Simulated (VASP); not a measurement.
CaSe:

```
Ca Se
1.0
     0.00000    2.96753    2.96753
     2.96753    0.00000    2.96753
     2.96753    2.96753    0.00000
Ca Se
1 1
Direct
  0.00000 0.00000 0.00000
  0.50000 0.50000 0.50000
```

Base run:

- Program: VASP 6.6.1
- Functional: PBE0
- Potentials or basis: VASP PAW PBE potentials, release 64 (Ca_sv, Se)
- Cutoff: 400 eV
- k mesh: 6 × 6 × 6
- Occupations: gaussian, width 0.01 eV
- Spin: no spin polarisation

Its results: band gap on the k mesh 3.70 eV (least direct gap 4.75 eV); pressure 0.2 GPa.

Question: The run is repeated on the same cell with these changes: functional from PBE0 to HSE06. What comes out?

Answer: Band gap on the k mesh 3.01 eV (least direct gap 4.04 eV); pressure 0.2 GPa.

Caveats: the PAW data sets were made with another functional, which shifts forces and pressure a little.

A k mesh can miss the band edges.

Wall time of the runs with 2 atoms in the input: PBE0 single point, 66 min; HSE06 single point, 68 min. They ran on one MPI rank of Intel Xeon Platinum 8259CL (Skylake/Cascade Lake). This isn't a like-for-like benchmark. The hosts were shared, so the times are rough.
